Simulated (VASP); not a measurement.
# GaCo (Cm) in VASP: a series of runs, part 2 of 2

VASP 6.6.1.

## Step 3: Single point, PBEsol (atom 2 (Co) moved by (-0.200, -0.100) A along [1 1 0] and z)

Contents of INCAR:

```
PREC = Accurate
ENCUT = 520
EDIFF = 1E-6
ISMEAR = 0
SIGMA = 0.15
LREAL = F
LASPH = T
NELM = 60
ALGO = Fast
ISIF = 2
LWAVE = F
LCHARG = F
GGA = PS
NBANDS = 18
```

Contents of KPOINTS:

```
regular mesh
0
Gamma
  16 16 16
```

Contents of POSCAR:

```
GaCo
1.0
    2.8831000000      0.0000000000      0.0000000000
    0.0000000000      2.8831000000      0.0000000000
    0.0000000000      0.0000000000      2.8831000000
Ga Co
1 1
Direct
    0.5000000000      0.5000000000      0.5000000000
   -0.0490518387     -0.0490518387     -0.0346848878
```

Potentials or basis: VASP PAW PBE potentials, release 64 (Ga_d, Co).

Started as:

```console
$ cat potpaw_PBE.64/Ga_d/POTCAR potpaw_PBE.64/Co/POTCAR > POTCAR
$ mpirun -np 1 vasp_std > vasp.out
```

OUTCAR:

```text
PREC = Accurate
   ENCUT = 520
   EDIFF = 1E-6
   ISMEAR = 0
   LREAL = F
   LASPH = T
   NELM = 60
   ISIF = 2
   GGA = PS

 ion  position               nearest neighbor table
   1  0.500  0.500  0.500-   2 2.28   2 2.40   2 2.45   2 2.45   2 2.56   2 2.56   2 2.61   2 2.72

   2  0.951  0.951  0.965-   1 2.28   1 2.40   1 2.45   1 2.45   1 2.56   1 2.56   1 2.61   1 2.72

  LATTYP: Found a simple cubic cell.
 ALAT       =     2.8831000000

  Lattice vectors:

 A1 = (   2.8831000000,   0.0000000000,   0.0000000000)
 A2 = (   0.0000000000,   2.8831000000,   0.0000000000)
 A3 = (   0.0000000000,   0.0000000000,   2.8831000000)

Analysis of symmetry for initial positions (statically):
=====================================================================
 Subroutine PRICEL returns:
 Original cell was already a primitive cell.

 Routine SETGRP: Setting up the symmetry group for a
 simple cubic supercell.

 Subroutine GETGRP returns: Found  2 space group operations
 (whereof  2 operations were pure point group operations)
 out of a pool of 48 trial point group operations.

[... 157 lines left out ...]
  ---------------------------------------------------
  ext. energy  EPLUGINS =         0.00000000
  ---------------------------------------------------
  free energy    TOTEN  =       -11.60076093 eV

  energy without entropy =      -11.58637993  energy(sigma->0) =      -11.59357043

 E-fermi :   9.5059     XC(G=0): -13.3026

 val. band max:        9.5033141239   @ k =   0.0000   0.5000   0.3125
 cond. band min:       9.5073733830   @ k =  -0.1250   0.4375   0.4375
 fundamental gap:      0.0040592592
 Fermi energy:         9.5059455688

 k-point     1 :       0.0000    0.0000    0.0000
  band No.  band energies     occupation
      1      -5.5525      2.00000
      2      -5.5524      2.00000
      3      -5.2276      2.00000
      4      -5.1990      2.00000
      5      -5.1956      2.00000
      6      -2.5113      2.00000
[... 481 lines left out ...]
      5      -5.2041      2.00000
      6      -2.1441      2.00000
[... 10 lines left out ...]
     17      23.6864      0.00000
     18      29.5620      0.00000

 [... further k-points ...]
[... 5 lines left out ...]
  --------------------------------------------------------------------------------------
  -------------------------------------------------------------------------------------
  Total       -0.6210166     -0.6210166     -0.5102680      0.5400911      0.3980964      0.3980964
  in kB      -41.5178355    -41.5178355    -34.1137782     36.1075890     26.6145877     26.6145873
  external PRESSURE =     -39.0498164 kB  Pullay stress =       0.0000000 kB

 VOLUME and BASIS-vectors are now :
 -----------------------------------------------------------------------------
  energy-cutoff  :      520.00
  volume of cell :       23.97
      direct lattice vectors                 reciprocal lattice vectors
     2.883100000  0.000000000  0.000000000     0.346848878  0.000000000  0.000000000
     0.000000000  2.883100000  0.000000000     0.000000000  0.346848878  0.000000000
     0.000000000  0.000000000  2.883100000     0.000000000  0.000000000  0.346848878

 POSITION                                       TOTAL-FORCE (eV/Angst)
 -----------------------------------------------------------------------------------
      1.44155      1.44155      1.44155        -0.921797     -0.921797     -0.683117
      2.74168      2.74168      2.78310         0.921797      0.921797      0.683117
 -----------------------------------------------------------------------------------
    total drift:                                0.000232      0.000232     -0.000065

  FREE ENERGIE OF THE ION-ELECTRON SYSTEM (eV)
  ---------------------------------------------------
  free  energy   TOTEN  =       -11.6007609317 eV

  energy  without entropy=      -11.5863799276  energy(sigma->0) =      -11.59357043
```

OSZICAR:

```text
N       E                     dE             d eps       ncg     rms          rms(c)
DAV:   1     0.100860880290E+03    0.10086E+03   -0.10218E+04 42142   0.215E+03
DAV:   2    -0.641584691250E+01   -0.10728E+03   -0.10313E+03 39996   0.321E+02
DAV:   3    -0.127232858606E+02   -0.63074E+01   -0.62490E+01 43124   0.779E+01
DAV:   4    -0.128221039891E+02   -0.98818E-01   -0.98753E-01 47878   0.953E+00
DAV:   5    -0.128255979463E+02   -0.34940E-02   -0.34937E-02 48506   0.163E+00    0.105E+01
RMM:   6    -0.142007522397E+02   -0.13752E+01   -0.10333E+01 49941   0.314E+01    0.134E+01
RMM:   7    -0.116467741348E+02    0.25540E+01   -0.29983E+00 51110   0.177E+01    0.198E+00
RMM:   8    -0.116034219834E+02    0.43352E-01   -0.11779E-01 54140   0.358E+00    0.427E-01
RMM:   9    -0.116006158851E+02    0.28061E-02   -0.41683E-02 61057   0.165E+00    0.236E-01
RMM:  10    -0.116006413556E+02   -0.25470E-04   -0.55846E-03 60899   0.633E-01    0.113E-01
RMM:  11    -0.116007265667E+02   -0.85211E-04   -0.15439E-03 65633   0.277E-01    0.430E-02
RMM:  12    -0.116007432110E+02   -0.16644E-04   -0.40735E-04 64787   0.164E-01    0.255E-02
RMM:  13    -0.116007532609E+02   -0.10050E-04   -0.14965E-04 67353   0.923E-02    0.137E-02
RMM:  14    -0.116007574356E+02   -0.41748E-05   -0.53898E-05 63020   0.518E-02    0.537E-03
RMM:  15    -0.116007595402E+02   -0.21045E-05   -0.24974E-05 59825   0.339E-02    0.599E-03
RMM:  16    -0.116007605662E+02   -0.10261E-05   -0.10596E-05 53855   0.199E-02    0.295E-03
RMM:  17    -0.116007609317E+02   -0.36541E-06   -0.40140E-06 47388   0.140E-02
   1 F= -.11600761E+02 E0= -.11593570E+02  d E =-.143810E-01
```

stdout:

```text
POSCAR found type information on POSCAR GaCo
 POSCAR found :  2 types and       2 ions
 scaLAPACK will be used
 -----------------------------------------------------------------------------
|                                                                             |
|                                                                             |
|     You enforced a specific xc type in the INCAR file but a different       |
|     I HOPE YOU KNOW WHAT YOU ARE DOING!                                     |
|                                                                             |
 -----------------------------------------------------------------------------

 LDA part: xc-table for (Slater+PW92), standard interpolation
 POSCAR, INCAR and KPOINTS ok, starting setup
 FFT: planning ... GRIDC
 FFT: planning ... GRID_SOFT
 FFT: planning ... GRID
 WAVECAR not read
 entering main loop
WARNING in EDDRMM: call to ZHEGV failed, returncode =   8  4     17
WARNING in EDDRMM: call to ZHEGV failed, returncode =   8  4     17
WARNING in EDDRMM: call to ZHEGV failed, returncode =   8  4     18
WARNING in EDDRMM: call to ZHEGV failed, returncode =   8  4     16
```

Run time: 9.3 min. Hardware: 1 thread of AMD EPYC 7R13 (Zen 3), shared host; peak memory 0.53 GiB.

Results:

| Quantity | Value |
| --- | --- |
| Free energy | -11.6008 eV |
| Pressure | -3.9 GPa |
| Largest force | 1.472 eV/Å |
| Band gap on the k mesh | zero (bands 11 and 12 overlap by 1.44 eV) |

Forces in eV/Å, atoms in the order of the input:
```
Ga  -0.922 -0.922 -0.683
Co   0.922  0.922  0.683
```

Caveat: the cell differs from its parent crystal (atom 2 (Co) moved by (-0.200, -0.100) A along [1 1 0] and z); the cell stands under tension; the PAW data sets were made with another functional, which shifts forces and pressure a little; the run has no spin polarisation. Spin polarisation is off, so any magnetic state and its effect on volume and gap are missing.
